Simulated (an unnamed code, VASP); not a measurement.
Cl: VASP beside the unnamed code

```xyz
1
Lattice="0.0000 2.1778 2.1778 2.1778 0.0000 2.1778 2.1778 2.1778 0.0000" Properties=species:S:1:pos:R:3 pbc="T T T"
Cl    0.0000    0.0000    0.0000
```

Alike in both runs: functional r2SCAN; k mesh 22 × 22 × 22; occupations gaussian, width 0.1 eV; no spin polarisation.

The unnamed code relaxed the structure, and its values are those at the end. VASP's run is a single point on that final structure, the one shown.

```csv
,VASP,unnamed code
version,VASP 6.6.1,unnamed code
potentials or method,"VASP PAW PBE potentials, release 64 (Cl)","scalar-relativistic, plane waves, PAW"
plane-wave cutoff (eV),520,500
valence electrons in the cell,7,7
```

|  | VASP | unnamed code | unnamed code less VASP |
| --- | --- | --- | --- |
| gap on the k mesh at the Fermi level (eV) | none | none | - |
| pressure (GPa) | -0.1 | 0.0 | +0.15 |

VASP's potentials were made for PBE, not for r2SCAN. A gap of «none» marks a metal or a gap that the smearing closes.
